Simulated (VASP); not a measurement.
# Ti16Al48O (a cell with a defect) in VASP: single point with PBE

Aim: the single point of Ti16Al48O (a cell with a defect) with PBE.

Program: VASP 6.6.1. These are calculated values, not measurements. Logs are shortened: lines on timing, memory, paths and dates and some standing lists are left out, and cuts for length are marked.

### Step 1. The cell of the first run

The cell holds a defect, 65 atoms: a = 10.875 Å, b = 10.875 Å, c = 8.624 Å, α = 90.00°, β = 90.00°, γ = 90.00°.

### Step 2. Single point, PBE

File INCAR:

```
PREC     = Accurate       # precision mode
ENCUT    = 520            # plane-wave cutoff, eV
EDIFF    = 1E-7           # SCF threshold, eV
ISMEAR   = 1              # smearing method
SIGMA    = 0.1            # smearing width, eV
LREAL    = Auto         
LASPH    = True           # aspherical terms in the spheres
NELM     = 60             # most SCF steps
ALGO     = Normal         # electronic algorithm
ISIF     = 2              # what is computed and relaxed
LWAVE    = False          # write WAVECAR
LCHARG   = False          # write CHGCAR
GGA      = PE             # functional
NBANDS   = 209            # bands
LUSENCCL = False
```

File KPOINTS:

```
regular mesh
0
Gamma
  3 3 4
```

File POSCAR:

```
Ti16Al48O
1.0
    7.6895028800      7.6895028800      0.0000000000
   -7.6895028800      7.6895028800      0.0000000000
    0.0000000000      0.0000000000      8.6237151300
Ti Al O
16 48 1
Direct
   -0.0010806600      0.0013965400      0.0007185800
    0.0009267000      0.2512644100      0.4998241900
    0.2489098100      0.0028494600      0.5005781200
    0.2519980300      0.2544831000     -0.0003508300
    0.0041354600      0.5023400300     -0.0003532100
   -0.0025392900      0.7513981300      0.5005731200
    0.2499899300      0.5003318500      0.4962912800
    0.2420629600      0.7582266100     -0.0015333400
    0.4979628900     -0.0038561900     -0.0003491800
    0.5010633900      0.2477939700      0.5005765100
    0.7490437200     -0.0006189400      0.4998210100
    0.7510592500      0.2492618100      0.0007207400
    0.5078834800      0.4924091200     -0.0015355400
    0.4999737600      0.7503090600      0.4962972300
    0.7525141600      0.4992445000      0.5005695300
    0.7458121600      0.7483011000     -0.0003464800
   -0.0011315600      0.0014409500      0.4994804300
    0.0014248400      0.2517666800      0.0005632100
    0.2484899700      0.0046448800     -0.0006863100
    0.2508380800      0.2507572000      0.4992370300
    0.1249664900      0.1273980600      0.2503256000
    0.1250531300      0.3753924500      0.7467031300
    0.3749826500      0.1253259900      0.7495378800
    0.3773993900      0.3702832300      0.2532735600
    0.1248196600      0.1272087900      0.7497679800
    0.1277376800      0.3780758600      0.2478165900
    0.3749834000      0.1253288700      0.2508123300
    0.3770470300      0.3750656500      0.7494158700
    0.0004181700      0.5011754900      0.4992255400
   -0.0043512000      0.7518224100     -0.0006722200
    0.2524659600      0.5028110900     -0.0146862900
    0.2462277800      0.7540773500      0.5007845600
    0.1199501900      0.6277412100      0.2532602000
    0.1220002200      0.8783036600      0.7496928400
    0.3749837500      0.6253110300      0.7336198100
    0.3725574300      0.8803762000      0.2532943200
    0.1247281200      0.6273848400      0.7494121800
    0.1232622000      0.8770460700      0.2502946600
    0.3749954700      0.6253337900      0.2815625500
    0.3729096400      0.8755804900      0.7494084900
    0.4991314000     -0.0001121100      0.4992329100
    0.5014826000      0.2459833900     -0.0006850000
    0.7485464300     -0.0011126100      0.0005618500
    0.7511038100      0.2492060500      0.4994756900
    0.6250065500      0.1232471600      0.2503295100
    0.6279617500      0.3723355300      0.7497025900
    0.8749846900      0.1253240400      0.7497266500
    0.8770616800      0.3753011200      0.2503202000
    0.6251548900      0.1234374100      0.7497654500
    0.6267030200      0.3735963600      0.2502988300
    0.8749870400      0.1253241500      0.2498955100
    0.8768686500      0.3751575200      0.7497713300
    0.5037398700      0.4965638700      0.5007659000
    0.4975187600      0.7478573300     -0.0147380600
    0.7543030800      0.4988282800     -0.0006998200
    0.7495537300      0.7494668700      0.4992284400
    0.6300316900      0.6229019300      0.2532997000
    0.6249207100      0.8752557400      0.7466729400
    0.8749870600      0.6253231700      0.7495387400
    0.8729116900      0.8753502000      0.2503320000
    0.6252453500      0.6232478500      0.7494181200
    0.6222360400      0.8725751200      0.2478522800
    0.8749945900      0.6253223100      0.2508170600
    0.8731007000      0.8754904700      0.7497584200
    0.3750758700      0.6254117400      0.0688316400
```

Potentials or basis: VASP PAW PBE potentials, release 64 (Ti_sv, Al, O).

Launch:

```sh
cat potpaw_PBE.64/Ti_sv/POTCAR potpaw_PBE.64/Al/POTCAR potpaw_PBE.64/O/POTCAR > POTCAR
mpirun -np 1 vasp_std > vasp.out
```

OUTCAR:

```text
PREC = Accurate
   ENCUT = 520
   EDIFF = 1E-7
   ISMEAR = 1
   LREAL = Auto
   LASPH = True
   NELM = 60
   ISIF = 2
   GGA = PE

 ion  position               nearest neighbor table
   1  0.999  0.001  0.001-  19 2.71  30 2.71  18 2.72  43 2.72  51 2.87  34 2.88  38 2.88  47 2.88
                            21 2.90  60 2.90  25 2.90  64 2.90
   2  0.001  0.251  0.500-  44 2.72  17 2.72  29 2.72  20 2.72  22 2.86  21 2.87  48 2.87  25 2.88
                            52 2.88  47 2.90  51 2.90  26 2.92
   3  0.249  0.003  0.501-  20 2.70  32 2.71  17 2.72  41 2.72  36 2.85  23 2.87  25 2.88  27 2.88
                            21 2.88  40 2.89  34 2.89  38 2.90
   4  0.252  0.254  1.000-  31 2.70  42 2.71  19 2.72  18 2.73  26 2.87  28 2.87  24 2.87  22 2.90
                            23 2.90  27 2.91  25 2.91  21 2.91
   5  0.004  0.502  1.000-  31 2.70  30 2.71  55 2.72  18 2.73  26 2.87  37 2.87  33 2.87  22 2.90
                            59 2.90  63 2.91  52 2.91  48 2.91
   6  0.997  0.751  0.501-  56 2.70  32 2.71  17 2.72  29 2.72  33 2.85  59 2.87  64 2.88  63 2.88
                            60 2.88  37 2.89  34 2.89  38 2.90
   7  0.250  0.500  0.496-  39 2.67  29 2.71  20 2.71  32 2.76  53 2.76  35 2.81  26 2.85  24 2.88
                            33 2.88  22 2.89  37 2.92  28 2.92
   8  0.242  0.758  0.998-  65 2.13  30 2.68  19 2.68  31 2.78  54 2.78  34 2.83  38 2.84  37 2.87
                            40 2.88  33 2.93  36 2.93  35 3.07
   9  0.498  0.996  1.000-  54 2.70  19 2.71  42 2.72  43 2.73  62 2.87  40 2.87  36 2.87  58 2.90
[... 29 lines left out ...]
  24  0.377  0.370  0.253-  27 2.66  50 2.71  26 2.72  39 2.78  20 2.84  10 2.85   4 2.87   7 2.88
                            53 2.89  42 2.91  13 2.93  31 3.04
  25  0.125  0.127  0.750-  22 2.70  34 2.71  47 2.72  23 2.72  19 2.87   3 2.88   2 2.88  18 2.88
                            20 2.89  17 2.90   1 2.90   4 2.91
  26  0.128  0.378  0.248-  24 2.72  33 2.72  48 2.73  21 2.73   7 2.85   4 2.87   5 2.87  18 2.88
                            29 2.90  20 2.90   2 2.92  31 2.97
  27  0.375  0.125  0.251-  36 2.66  24 2.66  21 2.72  45 2.72  20 2.88  41 2.88  10 2.88   3 2.88
                            42 2.88  19 2.88   4 2.91   9 2.91
  28  0.377  0.375  0.749-  23 2.72  35 2.72  46 2.73  22 2.74  31 2.81   4 2.87  53 2.87  13 2.87
                            10 2.89  20 2.89  42 2.91   7 2.92
  29  0.000  0.501  0.499-  15 2.70   7 2.71   2 2.72   6 2.72  33 2.84  22 2.87  63 2.88  48 2.88
                            59 2.89  52 2.89  37 2.89  26 2.90
  30  0.996  0.752  0.999-   8 2.68   1 2.71   5 2.71  16 2.72  64 2.87  59 2.87  60 2.88  63 2.88
                            34 2.90  33 2.91  37 2.91  38 2.91
  31  0.252  0.503  0.985-  65 2.02   4 2.70   5 2.70   8 2.78  13 2.78  37 2.81  28 2.81  22 2.84
                            35 2.87  26 2.97  33 3.04  24 3.04  39 3.17
  32  0.246  0.754  0.501-   6 2.71   3 2.71  39 2.74   7 2.76  14 2.76  35 2.82  40 2.87  37 2.87
                            38 2.87  34 2.87  36 2.89  33 2.89
  33  0.120  0.628  0.253-  63 2.66  38 2.71  26 2.72  39 2.78  29 2.84   6 2.85   5 2.87   7 2.88
                            32 2.89  30 2.91   8 2.93  31 3.04
  34  0.122  0.878  0.750-  64 2.71  25 2.71  40 2.73  37 2.73   8 2.83  17 2.87  32 2.87   1 2.88
                             6 2.89   3 2.89  19 2.90  30 2.90
  35  0.375  0.625  0.734-  28 2.72  37 2.72  61 2.72  40 2.73   7 2.81  14 2.81  32 2.82  53 2.82
                            54 2.87  31 2.87  13 3.06   8 3.07
  36  0.373  0.880  0.253-  27 2.66  38 2.71  62 2.72  39 2.78  41 2.84   3 2.85   9 2.87  14 2.88
                            32 2.89  19 2.91   8 2.93  54 3.04
  37  0.125  0.627  0.749-  59 2.72  35 2.72  34 2.73  22 2.74  31 2.81   5 2.87  32 2.87   8 2.87
                             6 2.89  29 2.89  30 2.91   7 2.92
  38  0.123  0.877  0.250-  36 2.71  33 2.71  60 2.72  21 2.72   8 2.84  32 2.87  17 2.88   1 2.88
                             6 2.90   3 2.90  30 2.91  19 2.91
  39  0.375  0.625  0.282-  65 1.83  14 2.67   7 2.67  53 2.74  32 2.74  57 2.78  36 2.78  33 2.78
                            24 2.78  31 3.17  54 3.17
  40  0.373  0.876  0.749-  23 2.72  35 2.73  34 2.73  58 2.74  54 2.81   9 2.87  32 2.87   8 2.88
[... 13 lines left out ...]
  47  0.875  0.125  0.750-  49 2.72  52 2.72  64 2.72  25 2.72  17 2.88  44 2.88   1 2.88  12 2.88
                             2 2.90  11 2.90  43 2.91  18 2.91
  48  0.877  0.375  0.250-  51 2.72  63 2.72  50 2.72  26 2.73   2 2.87  55 2.88  18 2.88  29 2.88
                            15 2.88  44 2.89  12 2.90   5 2.91
  49  0.625  0.123  0.750-  58 2.70  46 2.71  47 2.72  23 2.72  42 2.87  10 2.88  11 2.88  43 2.88
                            41 2.89  44 2.90  12 2.90   9 2.91
  50  0.627  0.374  0.250-  24 2.71  57 2.71  45 2.72  48 2.72  13 2.84  53 2.87  44 2.88  12 2.88
                            10 2.90  15 2.90  42 2.91  55 2.91
  51  0.875  0.125  0.250-  60 2.72  48 2.72  21 2.72  45 2.72   1 2.87  12 2.87  44 2.87  17 2.87
                             2 2.90  11 2.90  43 2.90  18 2.90
  52  0.877  0.375  0.750-  22 2.70  46 2.71  47 2.72  59 2.72  55 2.87  15 2.88   2 2.88  18 2.88
                            29 2.89  44 2.90  12 2.90   5 2.91
[... 275 lines left out ...]
   ICHARG =      2    charge: 1-file 2-atom 10-const
   ISPIN  =      1    spin polarized calculation?
   LNONCOLLINEAR =      F non collinear calculations
   LSORBIT =      F    spin-orbit coupling
   LASPH  =      T    aspherical Exc in radial PAW
   ENCUT  =  520.0 eV  38.22 Ry    6.18 a.u.  20.22 20.22 16.03*2*pi/ulx,y,z
   NELM   =     60;   NELMIN=  2; NELMDL= -5     # of ELM steps
   EDIFF  = 0.1E-06   stopping-criterion for ELM
   LREAL  =      T    real-space projection
   EDIFFG = 0.1E-05   stopping-criterion for IOM
   NSW    =      0    number of steps for IOM
   IBRION =     -1    ionic relax: 0-MD 1-quasi-New 2-CG
   NFREE  =      0    steps in history (QN), initial steepest desc. (CG)
   ISIF   =      2    stress and relaxation
   ISYM   =      2    0-nonsym 1-usesym 2-fastsym
   POTIM  = 0.5000    time-step for ionic-motion
   TEBEG  =    0.0;   TEEND  =   0.0 temperature during run
   PSTRESS=    0.0 pullay stress
   NELECT =     342.0000    total number of electrons
   NUPDOWN=      -1.0000    fix difference up-down
   EMIN   =  10.00;   EMAX   =-10.00  energy-range for DOS
   EFERMI =   0.00;   METHOD = LEGACY
   ISMEAR =     1;   SIGMA  =   0.10  broadening in eV -4-tet -1-fermi 0-gaus
   EFERMI_NEDOS =   21; number of points for ismear=-14 and -15
   IALGO  =     38    algorithm
   IMIX   =      4    mixing-type and parameters
     AMIX     =   0.40;   BMIX     =  1.00
     AMIX_MAG =   1.60;   BMIX_MAG =  1.00
  volume/ion in A,a.u.               =      15.69       105.88
  Fermi-wavevector in a.u.,A,eV,Ry     =   1.137391  2.149358 17.601298  1.293659
  Thomas-Fermi vector in A             =   2.274096
   LORBIT       =      0    0 simple, 1 ext, 2 COOP (PROOUT), +10 PAW based schemes
   GGA     = PE    functional components
   LHFCALC =     F    Hartree Fock is set to
   AEXX    =    0.0000 exact exchange contribution
   IVDW    =     0    specifies the selected vdW correction
   LEPSILON=     F    determine dielectric tensor
   LRPA    =     F    only Hartree local field effects (RPA)
 non-spin polarized calculation
 Methfessel and Paxton  Order N= 1 SIGMA  =   0.10
  energy-cutoff  :      520.00
  volume of cell :     1019.81
 maximum number of plane-waves:     27544
 NGX is ok and might be reduce to    84

 number of electron     342.0000011 magnetization

 Free energy of the ion-electron system (eV)
  ---------------------------------------------------
  ext. energy  EPLUGINS =         0.00000000
  ---------------------------------------------------
  free energy    TOTEN  =      -337.80433012 eV

  energy without entropy =     -337.81096731  energy(sigma->0) =     -337.80654252

 E-fermi :   8.2918     XC(G=0): -10.7516

 val. band max:        8.2709597016   @ k =   0.3333   0.3333   0.2500
 cond. band min:       8.2955649670   @ k =   0.3333   0.3333   0.5000
 fundamental gap:      0.0246052655
 Fermi energy:         8.2918127832

 k-point     1 :       0.0000    0.0000    0.0000
  band No.  band energies     occupation
      1     -48.4750      2.00000
      2     -48.4745      2.00000
      3     -48.2512      2.00000
      4     -48.2505      2.00000
      5     -48.2489      2.00000
      6     -48.2485      2.00000
[... 3523 lines left out ...]
    182       9.3352     -0.00000
    183       9.3518     -0.00000
 [bands above 183 left out]

------------------------ aborting loop because EDIFF is reached ----------------------------------------

  FORCE on cell =-STRESS in cart. coord.  units (eV):
  Direction    XX          YY          ZZ          XY          YZ          ZX
  --------------------------------------------------------------------------------------
  -------------------------------------------------------------------------------------
  Total        5.4776210      2.3076782      7.4594090      0.0021293     -0.0067851     -0.0006948
  in kB        8.6056095      3.6254750     11.7190951      0.0033452     -0.0106597     -0.0010915
  external PRESSURE =       7.9833932 kB  Pullay stress =       0.0000000 kB

 VOLUME and BASIS-vectors are now :
 -----------------------------------------------------------------------------
  energy-cutoff  :      520.00
  volume of cell :     1019.81
      direct lattice vectors                 reciprocal lattice vectors
     7.689502880  7.689502880  0.000000000     0.065023709  0.065023709 -0.000000000
    -7.689502880  7.689502880  0.000000000    -0.065023709  0.065023709  0.000000000
     0.000000000  0.000000000  8.623715130     0.000000000 -0.000000000  0.115959303

 POSITION                                       TOTAL-FORCE (eV/Angst)
 -----------------------------------------------------------------------------------
      7.67045      7.69193      0.00620         0.050015     -0.008637     -0.014491
     -1.92497      1.93922      4.31034         0.002871     -0.058420      0.000468
      1.89208      1.93590      4.31684        -0.035719     -0.051994      0.024264
     -0.01911      3.89459      8.62069         0.035322     -0.032919     -0.004806
     -3.83095      3.89454      8.62067        -0.037804     -0.025191     -0.004435
      1.89210     13.44786      4.31680        -0.026482      0.052253      0.025454
[... 57 lines left out ...]
     -0.01838     13.44580      6.46570         0.017304      0.001874     -0.015523
     -1.92496      7.69325      0.59358        -0.001232     -0.002829     -0.103857
 -----------------------------------------------------------------------------------
    total drift:                                0.024337     -0.026812      0.087986

  FREE ENERGIE OF THE ION-ELECTRON SYSTEM (eV)
  ---------------------------------------------------
  free  energy   TOTEN  =      -337.8043301221 eV

  energy  without entropy=     -337.8109673108  energy(sigma->0) =     -337.80654252
```

Wall time 22 min (1 × NVIDIA H100 80GB with 1 thread of AMD EPYC 7R13 (Zen 3), shared host); peak memory 3.4 GiB.

What came out:

```yaml
Free_energy: -337.8043 eV
Pressure: 0.8 GPa
Largest_force: 0.104 eV/Å
Band_gap_on_the_k_mesh: zero (bands 171 and 172 overlap by 0.28 eV)
```

Forces on the atoms (eV/Å):
```
Ti   0.050 -0.009 -0.014
Ti   0.003 -0.058  0.000
Ti  -0.036 -0.052  0.024
Ti   0.035 -0.033 -0.005
Ti  -0.038 -0.025 -0.004
Ti  -0.026  0.052  0.025
Ti   0.002 -0.012 -0.013
Ti   0.033  0.003  0.059
Ti  -0.035  0.036 -0.007
Ti   0.035  0.055  0.027
Ti   0.004  0.065  0.005
Ti  -0.057 -0.004 -0.019
Ti  -0.030 -0.001  0.056
Ti   0.000  0.011 -0.013
Ti   0.031 -0.061  0.027
Ti   0.034  0.032 -0.005
Al   0.021  0.000 -0.007
Al   0.000  0.019  0.002
Al  -0.019  0.018  0.014
Al  -0.030  0.000  0.002
Al  -0.004 -0.006  0.005
Al   0.000  0.020 -0.018
Al   0.001  0.000  0.034
Al  -0.013  0.014  0.017
Al   0.017 -0.002 -0.016
Al   0.000 -0.037  0.045
Al  -0.001  0.001 -0.027
Al  -0.031  0.002 -0.013
Al   0.030  0.001  0.000
Al  -0.019 -0.019  0.014
Al   0.001  0.023 -0.018
Al   0.031  0.000 -0.018
Al   0.010  0.015  0.018
Al  -0.010  0.001 -0.015
Al  -0.001  0.000 -0.020
Al   0.012 -0.013  0.019
Al   0.031  0.001 -0.013
Al  -0.008  0.000 -0.010
Al   0.001 -0.001  0.011
Al   0.033 -0.002 -0.012
Al   0.029  0.000  0.002
Al   0.019 -0.019  0.013
Al   0.000 -0.019  0.003
Al  -0.024  0.001 -0.006
Al   0.005  0.005  0.003
Al   0.010  0.001 -0.015
Al   0.001  0.000  0.005
Al   0.004 -0.006  0.005
Al  -0.016  0.001 -0.016
Al   0.008  0.001 -0.012
Al   0.001  0.000 -0.009
Al  -0.017 -0.002 -0.017
Al  -0.032  0.000 -0.017
Al   0.001 -0.023 -0.016
Al   0.018  0.018  0.014
Al  -0.030  0.000  0.003
Al  -0.011 -0.013  0.016
Al   0.000 -0.021 -0.017
Al   0.000  0.000  0.034
Al  -0.004  0.005  0.005
Al  -0.031 -0.001 -0.013
Al  -0.001  0.036  0.041
Al  -0.001  0.001 -0.028
Al   0.017  0.002 -0.016
O   -0.001 -0.003 -0.104
```

The gap in the log of VASP goes by the Fermi energy; the results here count the filled bands.